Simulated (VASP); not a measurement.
Set up this calculation in VASP 6.6.1, as the native input.

| Item | Value |
| --- | --- |
| Task | single point |
| Functional | PBE |
| Potentials or basis | VASP PAW PBE potentials, release 64 (Hf_pv, Cl) |
| Cutoff | 520 eV |
| k mesh | 3 × 3 × 3 |
| Occupations | gaussian, width 0.1 eV |
| Spin | no spin polarisation |
| Dipole correction | no |
| Further INCAR settings | ALGO = Normal; EDIFF = 1e-06; NBANDS = 32 |

The structure of HfCl5 lies in POSCAR:

```
HfCl5
1.0
    3.2882904700      1.8984953900      4.4257213100
   -3.2882904700      1.8984953900      4.4257213100
    0.0000000000     -3.7969907800      4.4257213100
Hf Cl
1 5
Direct
    0.5000000000      0.5000000000      0.5000000000
    0.0000000000      0.0000000000      0.5000000000
    0.5000000000      0.0000000000      0.0000000000
    0.0000000000      0.5000000000      0.0000000000
    0.3239916700      0.3239916700      0.3239916700
    0.6760083300      0.6760083300      0.6760083300
```

The cell was generated, and may not be a known phase.

One way to write it, as run:

INCAR

```
SYSTEM = HfCl5
PREC = Accurate
ENCUT = 520
EDIFF = 1E-6
ISMEAR = 0
SIGMA = 0.1
LREAL = .False.
LASPH = .True.
NELM = 100
ALGO = Normal
ISIF = 2
LWAVE = .False.
LCHARG = .True.
GGA = PE
LELF = .True.
LVHAR = .True.
NBANDS = 32
```

KPOINTS

```
Automatic mesh
0
Gamma
  3 3 3
  0 0 0
```

Potentials or basis: VASP PAW PBE potentials, release 64 (Hf_pv, Cl).

Launch:

```console
$ cat potpaw_PBE.64/Hf_pv/POTCAR potpaw_PBE.64/Cl/POTCAR > POTCAR
$ mpirun -np 1 vasp_std > vasp.out
```

It gave:

The pressure is -1.8 GPa. The largest force is 2.256 eV/Å and the band gap on the k mesh is zero (an odd number of electrons rules out a gap without spin polarisation).

Caveat: the k points lie up to 0.40 Å⁻¹ apart, too coarse for converged energies and pressures of a metal; spin-orbit coupling is left out, which moves the levels of the heavy elements; an odd number of electrons without spin polarisation forces a metal; a magnetic or distorted state may lie lower.

It took 75 s on 1 thread of AMD EPYC 7R43 64-Core Processor (Zen 3), on a shared host, peak memory 0.27 GiB.
